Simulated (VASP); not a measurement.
Zn12SF23 (a cell with a defect), 36 atoms in the cell. The cell holds a defect, 36 atoms: a = 6.651 Å, b = 6.651 Å, c = 9.399 Å, α = 90.00°, β = 90.00°, γ = 90.00°. 

```yaml
Program: VASP 6.6.1
Task: single point
Functional: PBE
Potentials_or_basis: VASP PAW PBE potentials, release 64 (Zn, S, F)
Cutoff: 520 eV
k_mesh: 3 × 3 × 2
Occupations: fermi-dirac, width 0.01 eV
Spin: no spin polarisation
Dipole_correction: no
Charge: -1
Further_INCAR_settings: LREAL = Auto; ALGO = Normal; EDIFF = 1e-06; NBANDS = 180; NELECT = 312.0
```

Potentials or basis: VASP PAW PBE potentials, release 64 (Zn, S, F).

Command:

```bash
$ cat potpaw_PBE.64/Zn/POTCAR potpaw_PBE.64/S/POTCAR potpaw_PBE.64/F/POTCAR > POTCAR
$ mpirun -np 1 vasp_std > vasp.out
```

Hardware: 1 thread of AMD EPYC 9R45 96-Core Processor (Zen 5) (shared host).

Problem. How long does it take, and how much memory?

Solution. Wall time 15 min on 1 thread of AMD EPYC 9R45 96-Core Processor (Zen 5) (shared host), peak memory 0.62 GiB. Counts: scf iterations 21, k points 8.
